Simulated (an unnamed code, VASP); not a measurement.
**MgS in VASP and in the unnamed code**

POSCAR

```
MgS
1.0
    4.0286647932      0.0000000000      0.0000000000
   -2.0143323966      3.4889260542      0.0000000000
    0.0000000000      0.0000000000      6.4542161851
Mg S
2 2
Direct
    0.6666666667      0.3333333333      0.4971196678
    0.3333333333      0.6666666667      0.9971196678
    0.3333333333      0.6666666667      0.3778793322
    0.6666666667      0.3333333333      0.8778793322
```

INCAR.step1

```
  PREC = Accurate
  ENCUT = 520
  EDIFF = 1E-5
  ISMEAR = 0
  SIGMA = 0.01
  LREAL = F
  LASPH = T
  NELM = 100
  ALGO = Normal
  ISIF = 2
  LWAVE = T
  LCHARG = F
  GGA = PE
  NBANDS = 16
```

File INCAR.step2:

```
  PREC = Accurate
  ENCUT = 520
  EDIFF = 1E-6
  ISMEAR = 0
  SIGMA = 0.01
  LREAL = F
  LASPH = T
  NELM = 100
  ALGO = Normal
  ISIF = 2
  LWAVE = F
  LCHARG = F
  METAGGA = R2SCAN
  LHFCALC = T
  AEXX = 0.1
  LMIXTAU = T
  PRECFOCK = Normal
  ISTART = 1
  NBANDS = 16
```

The input KPOINTS:

```
Automatic mesh
0
Gamma
  6 6 4
```

Input for the unnamed code:

```yaml
crystal:
  lattice:
    - [4.0286647932, 0.0, 0.0]
    - [-2.0143323966, 3.4889260542, 0.0]
    - [0.0, 0.0, 6.4542161851]
  atoms:
    - { symbol: Mg, position: [0.6666666667, 0.3333333333, 0.4971196678] }
    - { symbol: Mg, position: [0.3333333333, 0.6666666667, 0.9971196678] }
    - { symbol: S, position: [0.3333333333, 0.6666666667, 0.3778793322] }
    - { symbol: S, position: [0.6666666667, 0.3333333333, 0.8778793322] }
kpoints:
  mp_grid: { grid: [6, 6, 4] }
  band_path:
    path:
      - [0.0, 0.0, 0.0]
      - [0.5, 0.0, 0.0]
      - [0.3333333333, 0.3333333333, 0.0]
      - [0.0, 0.0, 0.5]
      - [0.5, 0.0, 0.5]
      - [0.3333333333, 0.3333333333, 0.5]
    npoints: 1
hamiltonian:
  xc: r2scanh
scf:
  occupations: { method: fixed }
  n_extra_bands: 5
output:
  forces: true
  stress: true
  eigenvalues: true
```

Alike in both runs: task single point; functional r2SCANh; k mesh 6 × 6 × 4; no spin polarisation.

```csv
,VASP,unnamed code
version,VASP 6.6.1,unnamed code
potentials or method,"VASP PAW PBE potentials, release 64 (Mg, S)","plane waves, PAW"
plane-wave cutoff (eV),520,500
occupations,"gaussian, width 0.01 eV",fixed
valence electrons in the cell,16,32
```

|  | VASP | unnamed code | unnamed code less VASP |
| --- | --- | --- | --- |
| gap on the k mesh at the Fermi level (eV) | 4.71 | 4.72 | +0.011 |
| pressure (GPa) | -0.5 | -0.2 | +0.29 |

VASP's potentials were made for PBE, not for r2SCANh. VASP's potentials hold 16 valence electrons a cell and the unnamed code's 32, so a difference there can come from the potentials and not from the codes. The unnamed code's warnings: stress exchange threshold loose, stress scf threshold loose.

How long it took:

- unnamed code: 124 s of wall time on 2 threads of an Arm Neoverse V1, started by `dft run input.yaml --threads 2 --pin off --max-ram 2211MiB --backend cpu --events-out ev --progress --plain --runs-dir out`.

Each time is that of a single run on a shared host, so it is rough. A run may also have computed things that aren't shown. The unnamed code was a development build. These times show the scale of the cost.
